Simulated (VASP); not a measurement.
Here is a VASP 6.6.1 calculation.

Contents of INCAR:

```
  PREC = Accurate
  ENCUT = 520
  EDIFF = 1E-6
  ISMEAR = 0
  SIGMA = 0.1
  LREAL = False
  LASPH = True
  NELM = 60
  ALGO = Normal
  ISIF = 2
  LWAVE = False
  LCHARG = False
  GGA = PS
  NBANDS = 24
```

KPOINTS

```
Automatic mesh
0
Gamma
  12 12 10
```

POSCAR

```
TePt
1.0
    4.2231471745      0.0000000000      0.0000000000
   -2.1115735872      3.6573527370      0.0000000000
    0.1662494778      0.0000000000      5.5416492602
Te Pt
2 2
Direct
    0.3329339762      0.6658679523      0.2500000000
    0.6670660238      0.3341320477      0.7500000000
    0.0000000000      0.0000000000      0.0000000000
    0.0000000000      0.0000000000      0.5000000000
```

Potentials or basis: VASP PAW PBE potentials, release 64 (Te, Pt).

Command:

```console
$ cat potpaw_PBE.64/Te/POTCAR potpaw_PBE.64/Pt/POTCAR > POTCAR
$ mpirun -np 1 vasp_std > vasp.out
```

Question: Estimate the pressure.

Answer: -0.1 GPa.

Question: What does it give for the largest force?

Answer: 0.008 eV/Å.

Question: Estimate the band gap on the k mesh.

Answer: Zero (bands 16 and 17 overlap by 1.26 eV).

Stress tensor (GPa, compression positive):
```
 0.08  0.00 -0.45
 0.00 -0.05  0.00
-0.45  0.00 -0.23
```

Caveat: the cell differs from its parent crystal (shear of c along a, cell held: +3.0 %, then relaxed in part); the PAW data sets were made with another functional, which shifts forces and pressure a little; spin-orbit coupling is left out, which moves the levels of the heavy elements.

The PBEsol single point behind this (4 atoms in its input) needed 7.2 min of wall time on one MPI rank of AMD EPYC 9R45 (Zen 5). The host was shared with other jobs.
